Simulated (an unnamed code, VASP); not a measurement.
**La in VASP and in the unnamed code**

File INCAR:

```
PREC = Accurate
ENCUT = 520
EDIFF = 1E-6
ISMEAR = -1
SIGMA = 0.1
LREAL = F
LASPH = T
NELM = 80
ALGO = Normal
ISIF = 2
LWAVE = F
LCHARG = F
GGA = CA
NBANDS = 30
```

File KPOINTS:

```
regular mesh
0
Gamma
  11 11 3
```

POSCAR

```
La
1.0
    3.5996230182      0.0000000000      0.0000000000
   -1.7998115091      3.1173649778      0.0000000000
    0.0000000000      0.0000000000     11.5524372057
La
4
Direct
    0.0000000000      1.0000000000      0.0000000000
    1.0000000000      1.0000000000      0.5000000000
    0.3333333333      0.6666666667      0.7500000000
    0.6666666667      0.3333333333      0.2500000000
```

Input for the unnamed code:

```yaml
crystal:
  lattice:
    - [3.5996230182, 0.0, 0.0]
    - [-1.7998115091, 3.1173649778, 0.0]
    - [0.0, 0.0, 11.5524372057]
  atoms:
    - { symbol: La, position: [0.0, 1.0, 0.0] }
    - { symbol: La, position: [1.0, 1.0, 0.5] }
    - { symbol: La, position: [0.3333333333, 0.6666666667, 0.75] }
    - { symbol: La, position: [0.6666666667, 0.3333333333, 0.25] }
hamiltonian:
  xc: lda
  pseudopotentials:
    kind: paw
    paw:
      La: "pseudopotentials/La.paw"
basis:
  ecutwfc: 420
  fft_grid_basis: typed
kpoints:
  mp_grid: { grid: [11, 11, 3], shift: [0, 0, 0] }
magnetization:
  spin_polarized: false
scf:
  occupations: { method: fermi_dirac, width: 0.1 }
  lower_state_search: "off"
output:
  stress: true
```

Alike in both runs: task single point; functional LDA; k mesh 11 × 11 × 3; occupations fermi-dirac, width 0.1 eV; no spin polarisation.

|  | VASP | unnamed code |
| --- | --- | --- |
| version | VASP 6.6.1 | unnamed code |
| potentials or method | VASP PAW LDA potentials, release 64 (La) | plane waves (420 eV) with PAW, scalar-relativistic |
| plane-wave cutoff (eV) | 520 | 420 |
| valence electrons in the cell | 44 | 44 |

VASP gave:

| Quantity | Value |
| --- | --- |
| pressure (GPa) | -0.1 |

Question: What did the unnamed code give for the same quantities?

Answer: Pressure (GPa): 0.0.

The unnamed code warns that its potentials were made for another functional, while VASP's fit it. LDA's correlation is that of Perdew and Zunger in VASP and of Perdew and Wang (1992) in the unnamed code.

Neither program's run includes spin-orbit coupling.

Cost of the runs:

|  | VASP | unnamed code |
| --- | --- | --- |
| wall time | not given | 3.7 s |
| run on | 1 core | 2 threads |
| processor | AMD EPYC 9R45 (Zen 5) | Arm Neoverse V1 |
| launch command | `mpirun -np 1 vasp_std > vasp.out` | `dft run input.yaml --threads 2 --pin off --max-ram 5120MiB --backend cpu --events-out ev --progress --plain --runs-dir out` |

Each run was timed once on a host shared with other jobs, which can slow it. A time includes anything else that the run computed. The unnamed code was a development build.
